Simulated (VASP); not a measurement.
Runs of VASP 6.6.1 on CaSe. The structure is that of space group Fm-3m (No. 225), or close to it. The cells are those of the table. 

```csv
level,cell,k mesh,smearing,gap on the mesh (eV),pressure (GPa)
PBE,"a = 4.201 Å, angles 60.0°, 2 atoms",4 × 4 × 4,fermi-dirac 0.009 eV,2.04,0.7
PBE+D3(BJ),"a = 4.201 Å, angles 60.0°, 2 atoms",4 × 4 × 4,methfessel-paxton 0.0099 eV,2.04,-1.5
PBE,"a = 4.201 Å, angles 60.0°, 2 atoms",6 × 6 × 6,gaussian 0.01 eV,(a),0.6
PBE,"a = 4.201 Å, angles 60.0°, 2 atoms",5 × 5 × 5,gaussian 0.1 eV,2.17,0.6
PBE,"a = 4.283 Å, angles 60.0°, 2 atoms",4 × 4 × 4,fermi-dirac 0.1 eV,2.17,-1.9
PBE,"a = 4.201 Å, angles 60.0°, 2 atoms",4 × 4 × 4,gaussian 0.01 eV,2.04,0.7
RPBE,"a = 4.201 Å, angles 60.0°, 2 atoms",4 × 4 × 4,gaussian 0.1 eV,(b),2.7
```

Alike in all rows: task single point; potentials or basis VASP PAW PBE potentials, release 64 (Ca_sv, Se); no spin polarisation; cutoff (eV) 500.

Estimate the missing entries.

(a) 2.05; (b) 2.15.

Caveats: some runs use coarse meshes; three body term missing (at least some runs); an odd mesh through Γ misses points on the zone boundary, where band edges can lie (at least some runs); the PAW data sets were made with another functional, which shifts forces and pressure a little (at least some runs).

A k mesh can miss the band edges, and the runs leave out spin-orbit coupling on Se.

Wall time of the runs with 2 atoms in the input: PBE+D3(BJ) single point, 7 s; PBE single point (5 runs), 7 to 12 s each. They ran on one MPI rank of Intel Xeon Platinum 8259CL (Skylake/Cascade Lake). Launch command: `mpirun -np 1 vasp_std > vasp.out`. Each time covers all that its run computed. The hosts were shared, so the times are rough.
